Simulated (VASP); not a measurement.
# Al16N16O (a cell with a defect) in VASP: single point with LDA

Aim: the single point of Al16N16O (a cell with a defect) with LDA.

All numbers are computed with VASP 6.6.1; they aren't measurements. Logs are shortened: lines on timing, memory, paths and dates and some standing lists are left out, and cuts for length are marked.

## Step 1: The cell of the first run

The cell holds a defect, 33 atoms: a = 6.260 Å, b = 6.260 Å, c = 10.035 Å, α = 90.00°, β = 90.00°, γ = 120.00°.

## Step 2: Single point, LDA

The input, INCAR:

```
SYSTEM = Al16N16O
ALGO     = Normal         ! electronic algorithm
EDIFF    = 1E-6           ! SCF threshold, eV
ENCUT    = 520            ! plane-wave cutoff, eV
GGA      = CA             ! functional
GGA_COMPAT= .False.      
ISIF     = 2              ! what is computed and relaxed
ISMEAR   = -1             ! smearing method
LASPH    = .True.         ! aspherical terms in the spheres
LCHARG   = .True.         ! write CHGCAR
LELF     = .True.         ! ELF
LREAL    = Auto         
LVHAR    = .True.       
LWAVE    = .False.        ! write WAVECAR
NBANDS   = 89             ! bands
NELM     = 120            ! most SCF steps
PREC     = Accurate       ! precision mode
SIGMA    = 0.01           ! smearing width, eV
```

The input, KPOINTS:

```
Automatic mesh
0
Gamma
  1 1 1
  0.25 0.25 0.25
```

The input, POSCAR:

```
Al16N16O
1.0
    6.2595139100      0.0000000600      0.0000000000
   -3.1297570100      5.4208980300      0.0000000000
    0.0000000000      0.0000000000     10.0348065900
Al N O
16 16 1
Direct
    0.3457826700      0.1712018000      0.2548444900
    0.1778719800      0.3397449000      0.5064327100
    0.3426527400      0.1730684500      0.7550498800
    0.1781180600      0.3396496300      1.0056999700
    0.3356769800      0.6681103000      0.2611478800
    0.1761472600      0.8424617600      0.5027354900
    0.3366260200      0.6722873800      0.7483496700
    0.1761279100      0.8397367300      1.0070752900
    0.8486639300      0.1802092900      0.2611098300
    0.6743982100      0.3401338300      0.5027527500
    0.8441931600      0.1801357600      0.7484258800
    0.6786209800      0.3428629400      1.0072210100
    0.8422876100      0.6739281000      0.2541853900
    0.6755952000      0.8418013100      0.4990632200
    0.8418746500      0.6735567100      0.7398076700
    0.6556079900      0.8620621100      0.9789069200
    0.3412375300      0.1754745100      0.4435547800
    0.1788653900      0.3378850400      0.1953007800
    0.3442201900      0.1739576100      0.9453701200
    0.1781850700      0.3382686400      0.6949868800
    0.3366429700      0.6717570400      0.4501509400
    0.1826281500      0.8373586000      0.1975180100
    0.3333596100      0.6695188300      0.9389828400
    0.1788446400      0.8432792500      0.6907707700
    0.8466146600      0.1810817300      0.4499551800
    0.6796897600      0.3335360700      0.1976981500
    0.8479403100      0.1842594400      0.9391248500
    0.6713811700      0.3364238100      0.6905776000
    0.8425134900      0.6737830500      0.4470391000
    0.6687319400      0.8465822000      0.2274259000
    0.8704761600      0.6493626600      0.9224173700
    0.6749990100      0.8419824100      0.6939767700
   -0.2209364000     -0.2664537100      0.0746592100
```

Potentials or basis: VASP PAW LDA potentials, release 64 (Al, N, O).

On the command line:

```sh
$ cat potpaw_LDA.64/Al/POTCAR potpaw_LDA.64/N/POTCAR potpaw_LDA.64/O/POTCAR > POTCAR
$ mpirun -np 1 vasp_std > vasp.out
```

OUTCAR:

```text
SYSTEM = Al16N16O
   EDIFF = 1E-6
   ENCUT = 520
   GGA = CA
   ISIF = 2
   ISMEAR = -1
   LASPH = .True.
   LREAL = Auto
   NELM = 120
   PREC = Accurate

 ion  position               nearest neighbor table
   1  0.346  0.171  0.255-  17 1.89  26 1.90  22 1.90  18 1.90  10 3.06   6 3.06   8 3.07  12 3.07
                             4 3.09   2 3.11   5 3.12   9 3.12  13 3.13  13 3.13   9 3.14   5 3.14
   2  0.178  0.340  0.506-  25 1.88  17 1.88  21 1.89  20 1.89   7 3.02  11 3.03   5 3.04   9 3.04
                             3 3.07  10 3.11   6 3.11   1 3.11  14 3.13  14 3.13   6 3.15  10 3.15
   3  0.343  0.173  0.755-  20 1.89  28 1.90  24 1.90  19 1.91   2 3.07   4 3.09   6 3.10  10 3.11
                             8 3.11   7 3.12  12 3.12  11 3.12  15 3.13  15 3.13  11 3.14   7 3.14
   4  0.178  0.340  0.006-  19 1.90  18 1.90  23 1.91  27 1.91   3 3.09   1 3.09   5 3.12  12 3.12
                             8 3.12   9 3.12   8 3.14  12 3.14   7 3.15  16 3.15  16 3.15  11 3.15
   5  0.336  0.668  0.261-  30 1.84  22 1.86  21 1.90  18 1.91  14 3.02   6 3.03   2 3.04   9 3.05
                            13 3.11   8 3.12   1 3.12   4 3.12   1 3.14  13 3.15   9 3.21  16 3.33
   6  0.176  0.842  0.503-  21 1.87  24 1.89  29 1.89  17 1.90  15 2.99   5 3.03   7 3.05   1 3.06
                            13 3.08   3 3.10   2 3.11  10 3.12  14 3.13  14 3.13  10 3.14   2 3.15
   7  0.337  0.672  0.748-  24 1.87  20 1.89  23 1.91  32 1.91  16 2.89   2 3.02   6 3.05  11 3.08
                            15 3.10  14 3.10   3 3.12   3 3.14   8 3.15   4 3.15  15 3.16  11 3.18
   8  0.176  0.840  0.007-  31 1.88  23 1.90  22 1.91  19 1.91  33 2.33  16 2.95   1 3.07  13 3.07
                             3 3.11  12 3.11   5 3.12   4 3.12   4 3.14   7 3.15  12 3.15  15 3.24
   9  0.849  0.180  0.261-  30 1.84  26 1.86  25 1.90  18 1.91  14 3.01  10 3.03   2 3.04   5 3.05
[... 14 lines left out ...]
                            12 2.95  15 3.14   4 3.15   4 3.15   9 3.32   5 3.33  12 3.34   8 3.34
  17  0.341  0.175  0.444-   2 1.88   1 1.89   6 1.90  10 1.90
  18  0.179  0.338  0.195-   4 1.90   1 1.90   9 1.91   5 1.91
  19  0.344  0.174  0.945-   4 1.90   3 1.91   8 1.91  12 1.92
  20  0.178  0.338  0.695-   3 1.89   7 1.89  11 1.89   2 1.89
  21  0.337  0.672  0.450-   6 1.87   2 1.89   5 1.90  14 1.90
  22  0.183  0.837  0.198-   5 1.86   1 1.90   8 1.91  13 1.93
  23  0.333  0.670  0.939-  16 1.80   8 1.90   4 1.91   7 1.91
  24  0.179  0.843  0.691-   7 1.87   6 1.89  15 1.89   3 1.90
  25  0.847  0.181  0.450-  10 1.87   2 1.88   9 1.90  14 1.90
  26  0.680  0.334  0.198-   9 1.86   1 1.90  12 1.91  13 1.93
  27  0.848  0.184  0.939-  16 1.80  12 1.90   4 1.91  11 1.91
  28  0.671  0.336  0.691-  11 1.88  10 1.88  15 1.89   3 1.90
  29  0.843  0.674  0.447-  14 1.89   6 1.89  10 1.89  13 1.94
  30  0.669  0.847  0.227-   5 1.84   9 1.84  13 1.90  16 2.50
  31  0.870  0.649  0.922-  33 1.80  15 1.85   8 1.88  12 1.88  16 2.39
  32  0.675  0.842  0.694-  15 1.87  11 1.91   7 1.91  14 1.96
  33  0.779  0.734  0.075-  16 1.67  31 1.80  13 1.92  12 2.30   8 2.33

  LATTYP: Found a hexagonal cell.
 ALAT       =     6.2595139100
 C/A-ratio  =     1.6031287308

  Lattice vectors:

 A1 = (   6.2595139100,   0.0000000600,   0.0000000000)
 A2 = (  -3.1297570100,   5.4208980300,   0.0000000000)
 A3 = (   0.0000000000,   0.0000000000,  10.0348065900)

Analysis of symmetry for initial positions (statically):
=====================================================================
 Subroutine PRICEL returns:
 Original cell was already a primitive cell.

 Routine SETGRP: Setting up the symmetry group for a
 hexagonal supercell.

 Subroutine GETGRP returns: Found  1 space group operations
 (whereof  1 operations were pure point group operations)
 out of a pool of 24 trial point group operations.

The static configuration has the point symmetry C_1 .

Analysis of symmetry for dynamics (positions and initial velocities):
=====================================================================
 Subroutine PRICEL returns:
 Original cell was already a primitive cell.

 Routine SETGRP: Setting up the symmetry group for a
 hexagonal supercell.

 Subroutine GETGRP returns: Found  1 space group operations
 (whereof  1 operations were pure point group operations)
 out of a pool of 24 trial point group operations.

The dynamic configuration has the point symmetry C_1 .

 Subroutine INISYM returns: Found  1 space group operations
 (whereof  1 operations are pure point group operations),
 and found     1 'primitive' translations

----------------------------------------------------------------------------------------

                                     Primitive cell

  volume of cell :     340.5029

  direct lattice vectors                    reciprocal lattice vectors
     6.259513910  0.000000060  0.000000000     0.159756813  0.092235641  0.000000000
    -3.129757010  5.420898030  0.000000000    -0.000000002  0.184471279  0.000000000
     0.000000000  0.000000000 10.034806590     0.000000000  0.000000000  0.099653141

  length of vectors
[... 79 lines left out ...]
 generate k-points for:    1    1    1

 Generating k-lattice:

  Cartesian coordinates                     Fractional coordinates (reciprocal lattice)
     0.159756813  0.092235641  0.000000000     1.000000000  0.000000000  0.000000000
    -0.000000002  0.184471279  0.000000000     0.000000000  1.000000000  0.000000000
     0.000000000  0.000000000  0.099653141     0.000000000  0.000000000  1.000000000

  Length of vectors
     0.184471279  0.184471279  0.099653141

  Shift w.r.t. Gamma in fractional coordinates (k-lattice)
     0.250000000  0.250000000  0.250000000

 Subroutine IBZKPT returns following result:
 ===========================================

 Found      6 irreducible k-points:

 Following reciprocal coordinates:
            Coordinates               Weight
  0.250000  0.250000  0.250000      2.000000
 -0.250000  0.500000  0.250000      2.000000
  0.500000  0.250000  0.250000      2.000000
 -0.250000 -0.250000  0.250000      2.000000
  0.250000  0.500000  0.250000      2.000000
  0.500000 -0.250000  0.250000      2.000000
   k-points           NKPTS =      6   k-points in BZ     NKDIM =      6   number of bands    NBANDS=     89
   number of dos      NEDOS =    301   number of ions     NIONS =     33
   total plane-waves  NPLWV = 184320
   dimension x,y,z NGX =    48 NGY =   48 NGZ =   80
   dimension x,y,z NGXF=    96 NGYF=   96 NGZF=  160
   ions per type =              16  16   1
   NGX,Y,Z   is equivalent  to a cutoff of  12.75, 12.75, 13.25 a.u.
   NGXF,Y,Z  is equivalent  to a cutoff of  25.50, 25.50, 26.51 a.u.
 SYSTEM =  Al16N16O
   PREC   = accura    normal or accurate (medium, high low for compatibility)
   ISTART =      0    job   : 0-new  1-cont  2-samecut
   ICHARG =      2    charge: 1-file 2-atom 10-const
   ISPIN  =      1    spin polarized calculation?
   LNONCOLLINEAR =      F non collinear calculations
   LSORBIT =      F    spin-orbit coupling
   LASPH  =      T    aspherical Exc in radial PAW
   ENCUT  =  520.0 eV  38.22 Ry    6.18 a.u.  11.64 11.64 18.66*2*pi/ulx,y,z
   NELM   =    120;   NELMIN=  2; NELMDL= -5     # of ELM steps
   EDIFF  = 0.1E-05   stopping-criterion for ELM
   LREAL  =      T    real-space projection
   EDIFFG = 0.1E-04   stopping-criterion for IOM
   NSW    =      0    number of steps for IOM
   IBRION =     -1    ionic relax: 0-MD 1-quasi-New 2-CG
   NFREE  =      0    steps in history (QN), initial steepest desc. (CG)
   ISIF   =      2    stress and relaxation
   ISYM   =      2    0-nonsym 1-usesym 2-fastsym
   POTIM  = 0.5000    time-step for ionic-motion
   TEBEG  =    0.0;   TEEND  =   0.0 temperature during run
   PSTRESS=    0.0 pullay stress
   NELECT =     134.0000    total number of electrons
   NUPDOWN=      -1.0000    fix difference up-down
   EMIN   =  10.00;   EMAX   =-10.00  energy-range for DOS
   EFERMI =   0.00;   METHOD = LEGACY
   ISMEAR =    -1;   SIGMA  =   0.01  broadening in eV -4-tet -1-fermi 0-gaus
   EFERMI_NEDOS =   21; number of points for ismear=-14 and -15
   IALGO  =     38    algorithm
   IMIX   =      4    mixing-type and parameters
     AMIX     =   0.40;   BMIX     =  1.00
     AMIX_MAG =   1.60;   BMIX_MAG =  1.00
  volume/ion in A,a.u.               =      10.32        69.63
  Fermi-wavevector in a.u.,A,eV,Ry     =   1.199691  2.267088 19.582308  1.439259
  Thomas-Fermi vector in A             =   2.335547
   LORBIT       =      0    0 simple, 1 ext, 2 COOP (PROOUT), +10 PAW based schemes
   GGA     = CA    functional components
   LHFCALC =     F    Hartree Fock is set to
   AEXX    =    0.0000 exact exchange contribution
   IVDW    =     0    specifies the selected vdW correction
   LEPSILON=     F    determine dielectric tensor
   LRPA    =     F    only Hartree local field effects (RPA)
 non-spin polarized calculation
  energy-cutoff  :      520.00
  volume of cell :      340.50
 maximum number of plane-waves:      9148
 NGX is ok and might be reduce to    48

 number of electron     134.0000002 magnetization

 Free energy of the ion-electron system (eV)
  ---------------------------------------------------
  ext. energy  EPLUGINS =         0.00000000
  ---------------------------------------------------
  free energy    TOTEN  =      -268.33913956 eV

  energy without entropy =     -268.33913956  energy(sigma->0) =     -268.33913956

 E-fermi :   6.5824     XC(G=0): -11.2909

 val. band max:        6.3379910455   @ k =  -0.2500  -0.2500   0.2500
 cond. band min:       8.8926986392   @ k =   0.5000  -0.2500   0.2500
 fundamental gap:      2.5547075937
 Fermi energy:         6.5823872130

 k-point     1 :       0.2500    0.2500    0.2500
  band No.  band energies     occupation
      1     -13.2029      2.00000
      2      -8.5062      2.00000
      3      -8.1390      2.00000
      4      -8.0229      2.00000
      5      -7.7559      2.00000
      6      -7.6291      2.00000
[... 481 lines left out ...]
     78      12.7752      0.00000
     79      12.8517      0.00000
 [bands above 79 left out]

------------------------ aborting loop because EDIFF is reached ----------------------------------------

  FORCE on cell =-STRESS in cart. coord.  units (eV):
  Direction    XX          YY          ZZ          XY          YZ          ZX
  --------------------------------------------------------------------------------------
  -------------------------------------------------------------------------------------
  Total       -4.7805729     -9.9880501      1.6317718     -4.1364750     -0.7123184      1.0785485
  in kB      -22.4941546    -46.9970326      7.6780187    -19.4634636     -3.3516903      5.0749226
  external PRESSURE =     -20.6043895 kB  Pullay stress =       0.0000000 kB

 VOLUME and BASIS-vectors are now :
 -----------------------------------------------------------------------------
  energy-cutoff  :      520.00
  volume of cell :      340.50
      direct lattice vectors                 reciprocal lattice vectors
     6.259513910  0.000000060  0.000000000     0.159756813  0.092235641  0.000000000
    -3.129757010  5.420898030  0.000000000    -0.000000002  0.184471279  0.000000000
     0.000000000  0.000000000 10.034806590     0.000000000  0.000000000  0.099653141

 POSITION                                       TOTAL-FORCE (eV/Angst)
 -----------------------------------------------------------------------------------
      1.62861      0.92807      2.55732         0.111233     -0.062669      0.015775
      0.05007      1.84172      5.08195        -0.110172      0.078556      0.036233
      1.60318      0.93819      7.57678         0.089768     -0.078009     -0.021206
      0.05191      1.84121      0.05720        -0.113042      0.060689     -0.003234
      0.01015      3.62176      2.62057         0.144128     -0.023275      0.043766
     -1.53410      4.56690      5.04485        -0.123027      0.051055      0.045199
[... 25 lines left out ...]
      1.58997      4.56430      6.96392        -0.205679      0.098576     -0.072421
      2.58074      3.97648      0.74919         0.026181     -0.023361      0.074811
 -----------------------------------------------------------------------------------
    total drift:                               -0.013140     -0.004022      0.003747

  FREE ENERGIE OF THE ION-ELECTRON SYSTEM (eV)
  ---------------------------------------------------
  free  energy   TOTEN  =      -268.3391395584 eV

  energy  without entropy=     -268.3391395584  energy(sigma->0) =     -268.33913956
```

It took 5.3 min on 1 thread of Intel Xeon (Emerald Rapids), shared host; peak memory 0.4 GiB.

What came out:

| Quantity | Value |
| --- | --- |
| Free energy | -268.3391 eV |
| Pressure | -2.1 GPa |
| Largest force | 0.247 eV/Å |
| Band gap on the k mesh | 2.55 eV |

Forces in eV/Å, atoms in the order of the input:
```
Al   0.111 -0.063  0.016
Al  -0.110  0.079  0.036
Al   0.090 -0.078 -0.021
Al  -0.113  0.061 -0.003
Al   0.144 -0.023  0.044
Al  -0.123  0.051  0.045
Al   0.122 -0.068  0.043
Al  -0.126  0.015 -0.047
Al   0.080 -0.117  0.017
Al  -0.125  0.083  0.007
Al   0.116 -0.063  0.038
Al  -0.078  0.109 -0.044
Al   0.067 -0.039 -0.106
Al  -0.121  0.072  0.052
Al   0.135 -0.068  0.061
Al  -0.004  0.002 -0.011
N    0.181 -0.094  0.000
N   -0.151  0.087 -0.090
N    0.132 -0.068  0.035
N   -0.168  0.097 -0.053
N    0.193 -0.119 -0.098
N   -0.188  0.092  0.030
N    0.185  0.051 -0.055
N   -0.200  0.127 -0.020
N    0.131 -0.172 -0.075
N   -0.179  0.107  0.041
N    0.057 -0.168 -0.053
N   -0.101  0.161  0.014
N    0.204 -0.100  0.043
N   -0.036  0.071 -0.016
N    0.055 -0.099  0.167
N   -0.206  0.099 -0.072
O    0.026 -0.023  0.075
```

Stress tensor (GPa, compression positive):
```
-2.25 -1.95  0.51
-1.95 -4.70 -0.34
 0.51 -0.34  0.77
```

Caveat: the k points lie up to 0.58 Å⁻¹ apart.
